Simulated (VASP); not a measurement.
# Fe (Pm-3m) in VASP: single point with LDA

Aim: the single point of Fe with LDA.

Everything below comes from runs of VASP 6.6.1. Logs are shortened: lines on timing, memory, paths and dates and some standing lists are left out, and cuts for length are marked.

### Step 1. The cell of the first run

Symmetry: Pm-3m, No. 221, cubic system. Conventional cell: a = 2.183 Å, b = 2.183 Å, c = 2.183 Å, α = 90.00°, β = 90.00°, γ = 90.00°. Fe (site symmetry m-3m) has 6 Fe at 2.18 Å within 2.9 Å.

This isn't the form of Fe at room conditions, which is bcc.

### Step 2. Single point, LDA (10.40 Å³/atom)

INCAR

```
SYSTEM = Fe
ALGO = Normal ; EDIFF = 1E-6
ENCUT = 690 ; GGA = CA
GGA_COMPAT = .FALSE. ; ISIF = 2
ISMEAR = -1 ; LASPH = .TRUE.
LCHARG = .FALSE. ; LREAL = .FALSE.
LWAVE = .FALSE. ; NBANDS = 14
NELM = 120 ; PREC = Accurate
SIGMA = 0.1
```

KPOINTS

```
k-points
0
G
  16 16 16
  0 0 0
```

POSCAR

```
Fe
1.0
    2.1831281732      0.0000000000      0.0000000000
    0.0000000000      2.1831281732      0.0000000000
    0.0000000000      0.0000000000      2.1831281732
Fe
1
Direct
    0.0000000000      0.0000000000      0.0000000000
```

Potentials or basis: VASP PAW LDA potentials, release 64 (Fe_sv).

Run with:

```console
$ cat potpaw_LDA.64/Fe_sv/POTCAR > POTCAR
$ mpirun -np 1 vasp_std > vasp.out
```

OUTCAR:

```text
SYSTEM = Fe
   EDIFF = 1E-6
   ENCUT = 690
   GGA = CA
   ISIF = 2
   ISMEAR = -1
   LASPH = .TRUE.
   LREAL = .FALSE.
   NELM = 120
   PREC = Accurate

 ion  position               nearest neighbor table
   1  0.000  0.000  0.000-

  LATTYP: Found a simple cubic cell.
 ALAT       =     2.1831281732

  Lattice vectors:

 A1 = (   2.1831281732,   0.0000000000,   0.0000000000)
 A2 = (   0.0000000000,   2.1831281732,   0.0000000000)
 A3 = (   0.0000000000,   0.0000000000,   2.1831281732)

Analysis of symmetry for initial positions (statically):
=====================================================================
 Subroutine PRICEL returns:
 Original cell was already a primitive cell.

 Routine SETGRP: Setting up the symmetry group for a
 simple cubic supercell.

 Subroutine GETGRP returns: Found 48 space group operations
 (whereof 48 operations were pure point group operations)
 out of a pool of 48 trial point group operations.

The static configuration has the point symmetry O_h .

Analysis of symmetry for dynamics (positions and initial velocities):
=====================================================================
 Subroutine PRICEL returns:
 Original cell was already a primitive cell.

 Routine SETGRP: Setting up the symmetry group for a
 simple cubic supercell.

 Subroutine GETGRP returns: Found 48 space group operations
 (whereof 48 operations were pure point group operations)
 out of a pool of 48 trial point group operations.

The dynamic configuration has the point symmetry O_h .

 Subroutine INISYM returns: Found 48 space group operations
 (whereof 48 operations are pure point group operations),
 and found     1 'primitive' translations

----------------------------------------------------------------------------------------

                                     Primitive cell

  volume of cell :      10.4049

  direct lattice vectors                    reciprocal lattice vectors
     2.183128173  0.000000000  0.000000000     0.458058309  0.000000000  0.000000000
     0.000000000  2.183128173  0.000000000     0.000000000  0.458058309  0.000000000
     0.000000000  0.000000000  2.183128173     0.000000000  0.000000000  0.458058309

  length of vectors
     2.183128173  2.183128173  2.183128173     0.458058309  0.458058309  0.458058309

  position of ions in fractional coordinates (direct lattice)
     0.000000000  0.000000000  0.000000000

  ion indices of the primitive-cell ions
   primitive index   ion index
                 1           1

----------------------------------------------------------------------------------------

 KPOINTS: k-points

Automatic generation of k-mesh.
 Grid dimensions read from file:
 generate k-points for:   16   16   16

 Generating k-lattice:

  Cartesian coordinates                     Fractional coordinates (reciprocal lattice)
     0.028628644  0.000000000  0.000000000     0.062500000  0.000000000  0.000000000
     0.000000000  0.028628644  0.000000000     0.000000000  0.062500000  0.000000000
     0.000000000  0.000000000  0.028628644     0.000000000  0.000000000  0.062500000

  Length of vectors
     0.028628644  0.028628644  0.028628644

  Shift w.r.t. Gamma in fractional coordinates (k-lattice)
     0.000000000  0.000000000  0.000000000

 Subroutine IBZKPT returns following result:
 ===========================================

 Found    165 irreducible k-points:

 Following reciprocal coordinates:
            Coordinates               Weight
  0.000000  0.000000  0.000000      1.000000
  0.062500  0.000000  0.000000      6.000000
  0.125000  0.000000  0.000000      6.000000
  0.187500  0.000000  0.000000      6.000000
  0.250000  0.000000  0.000000      6.000000
  0.312500  0.000000  0.000000      6.000000
[... 16 lines left out ...]
  0.437500  0.125000  0.000000     24.000000
  0.500000  0.125000  0.000000     12.000000
 [... further k-points ...]
   k-points           NKPTS =    165   k-points in BZ     NKDIM =    165   number of bands    NBANDS=     14
   number of dos      NEDOS =    301   number of ions     NIONS =      1
   total plane-waves  NPLWV =   8000
   dimension x,y,z NGX =    20 NGY =   20 NGZ =   20
   dimension x,y,z NGXF=    40 NGYF=   40 NGZF=   40
   ions per type =               1
   NGX,Y,Z   is equivalent  to a cutoff of  15.23, 15.23, 15.23 a.u.
   NGXF,Y,Z  is equivalent  to a cutoff of  30.46, 30.46, 30.46 a.u.
 SYSTEM =  Fe
   PREC   = accura    normal or accurate (medium, high low for compatibility)
   ISTART =      0    job   : 0-new  1-cont  2-samecut
   ICHARG =      2    charge: 1-file 2-atom 10-const
   ISPIN  =      1    spin polarized calculation?
   LNONCOLLINEAR =      F non collinear calculations
   LSORBIT =      F    spin-orbit coupling
   LASPH  =      T    aspherical Exc in radial PAW
   ENCUT  =  690.0 eV  50.71 Ry    7.12 a.u.   4.68  4.68  4.68*2*pi/ulx,y,z
   NELM   =    120;   NELMIN=  2; NELMDL= -5     # of ELM steps
   EDIFF  = 0.1E-05   stopping-criterion for ELM
   LREAL  =      F    real-space projection
   EDIFFG = 0.1E-04   stopping-criterion for IOM
   NSW    =      0    number of steps for IOM
   IBRION =     -1    ionic relax: 0-MD 1-quasi-New 2-CG
   NFREE  =      0    steps in history (QN), initial steepest desc. (CG)
   ISIF   =      2    stress and relaxation
   ISYM   =      2    0-nonsym 1-usesym 2-fastsym
   POTIM  = 0.5000    time-step for ionic-motion
   TEBEG  =    0.0;   TEEND  =   0.0 temperature during run
   PSTRESS=    0.0 pullay stress
   NELECT =      16.0000    total number of electrons
   NUPDOWN=      -1.0000    fix difference up-down
   EMIN   =  10.00;   EMAX   =-10.00  energy-range for DOS
   EFERMI =   0.00;   METHOD = LEGACY
   ISMEAR =    -1;   SIGMA  =   0.10  broadening in eV -4-tet -1-fermi 0-gaus
   EFERMI_NEDOS =   21; number of points for ismear=-14 and -15
   IALGO  =     38    algorithm
   IMIX   =      4    mixing-type and parameters
     AMIX     =   0.40;   BMIX     =  1.00
     AMIX_MAG =   1.60;   BMIX_MAG =  1.00
  volume/ion in A,a.u.               =      10.40        70.22
  Fermi-wavevector in a.u.,A,eV,Ry     =   1.889596  3.570818 48.580587  3.570572
  Thomas-Fermi vector in A             =   2.931152
   LORBIT       =      0    0 simple, 1 ext, 2 COOP (PROOUT), +10 PAW based schemes
   GGA     = CA    functional components
   LHFCALC =     F    Hartree Fock is set to
   AEXX    =    0.0000 exact exchange contribution
   IVDW    =     0    specifies the selected vdW correction
   LEPSILON=     F    determine dielectric tensor
   LRPA    =     F    only Hartree local field effects (RPA)
 non-spin polarized calculation
  energy-cutoff  :      690.00
  volume of cell :       10.40
 maximum number of plane-waves:       449
 NGX is ok and might be reduce to    20
   NGX =  9   NGY =  9   NGZ =  9

 number of electron      16.0000005 magnetization

 Free energy of the ion-electron system (eV)
  ---------------------------------------------------
  ext. energy  EPLUGINS =         0.00000000
  ---------------------------------------------------
  free energy    TOTEN  =        -8.42592885 eV

  energy without entropy =       -8.36217165  energy(sigma->0) =       -8.39405025

 E-fermi :  13.4637     XC(G=0): -14.5644

 val. band max:       13.4434043550   @ k =   0.2500   0.2500   0.1250
 cond. band min:      13.5014061491   @ k =   0.3125   0.3125   0.0625
 fundamental gap:      0.0580017941
 Fermi energy:        13.4636764757

 k-point     1 :       0.0000    0.0000    0.0000
  band No.  band energies     occupation
      1     -72.9271      2.00000
      2     -38.9879      2.00000
      3     -38.9879      2.00000
      4     -38.9879      2.00000
      5       4.5373      2.00000
      6       9.0105      2.00000
      7       9.0105      2.00000
      8      14.6229      0.00002
      9      14.6229      0.00002
     10      14.6229      0.00002
     11      35.3636      0.00000
     12      35.3636      0.00000
     13      35.3636      0.00000
     14      40.0297      0.00000

 k-point     2 :       0.0625    0.0000    0.0000
  band No.  band energies     occupation
      1     -72.9214      2.00000
      2     -39.0252      2.00000
      3     -38.9850      2.00000
      4     -38.9850      2.00000
      5       4.6754      2.00000
      6       9.0376      2.00000
      7       9.1022      2.00000
      8      14.5402      0.00004
      9      14.5402      0.00004
     10      14.6293      0.00002
     11      33.8858      0.00000
     12      35.5641      0.00000
     13      35.5641      0.00000
     14      39.9701      0.00000

 k-point     3 :       0.1250    0.0000    0.0000
  band No.  band energies     occupation
      1     -72.9051      2.00000
      2     -39.1299      2.00000
      3     -38.9760      2.00000
      4     -38.9760      2.00000
      5       5.0779      2.00000
      6       9.1156      2.00000
      7       9.3702      2.00000
      8      14.3103      0.00042
      9      14.3103      0.00042
     10      14.6476      0.00001
     11      31.2604      0.00000
     12      36.1489      0.00000
     13      36.1489      0.00000
     14      39.7925      0.00000
[... 324 lines left out ...]
 k-point    23 :       0.4375    0.1250    0.0000
  band No.  band energies     occupation
      1     -72.7605      2.00000
      2     -39.8781      2.00000
      3     -39.0422      2.00000
      4     -38.8961      2.00000
      5       9.2682      2.00000
      6      10.0837      2.00000
      7      10.7899      2.00000
      8      12.8333      1.99635
      9      14.0947      0.00363
     10      14.5192      0.00005
     11      20.7274      0.00000
     12      35.9396      0.00000
     13      40.4106      0.00000
     14      41.8842      0.00000

 k-point    24 :       0.5000    0.1250    0.0000
  band No.  band energies     occupation
      1     -72.7547      2.00000
      2     -39.9127      2.00000
      3     -39.0388      2.00000
      4     -38.8929      2.00000
      5       9.5474      2.00000
      6      10.2221      2.00000
      7      10.5607      2.00000
      8      12.7698      1.99806
      9      14.3795      0.00021
     10      14.5271      0.00005
     11      20.1505      0.00000
     12      36.2371      0.00000
     13      40.7218      0.00000
     14      41.1023      0.00000

 [... further k-points ...]

------------------------ aborting loop because EDIFF is reached ----------------------------------------

  FORCE on cell =-STRESS in cart. coord.  units (eV):
  Direction    XX          YY          ZZ          XY          YZ          ZX
  --------------------------------------------------------------------------------------
  -------------------------------------------------------------------------------------
  Total        0.6613463      0.6613463      0.6613463      0.0000000      0.0000000     -0.0000000
  in kB      101.8361145    101.8361145    101.8361145      0.0000000      0.0000000     -0.0000000
  external PRESSURE =     101.8361145 kB  Pullay stress =       0.0000000 kB

 VOLUME and BASIS-vectors are now :
 -----------------------------------------------------------------------------
  energy-cutoff  :      690.00
  volume of cell :       10.40
      direct lattice vectors                 reciprocal lattice vectors
     2.183128173  0.000000000  0.000000000     0.458058309  0.000000000  0.000000000
     0.000000000  2.183128173  0.000000000     0.000000000  0.458058309  0.000000000
     0.000000000  0.000000000  2.183128173     0.000000000  0.000000000  0.458058309

 POSITION                                       TOTAL-FORCE (eV/Angst)
 -----------------------------------------------------------------------------------
      0.00000      0.00000      0.00000         0.000000      0.000000      0.000000
 -----------------------------------------------------------------------------------
    total drift:                               -0.000000     -0.000000     -0.000000

  FREE ENERGIE OF THE ION-ELECTRON SYSTEM (eV)
  ---------------------------------------------------
  free  energy   TOTEN  =        -8.4259288535 eV

  energy  without entropy=       -8.3621716493  energy(sigma->0) =       -8.39405025
```

Run time: 18 s. Hardware: 1 thread of AMD EPYC 7R13 (Zen 3), shared host; peak memory 0.11 GiB.

What came out:

- Free energy: -8.4259 eV
- Pressure: 10.2 GPa
- Band gap on the k mesh: zero (bands 8 and 9 overlap by 3.38 eV)

Caveat: the cell stands under pressure; the run has no spin polarisation. Spin polarisation is off, so any magnetic state and its effect on volume and gap are missing.

The gap in the log of VASP goes by the Fermi energy; the results here count the filled bands.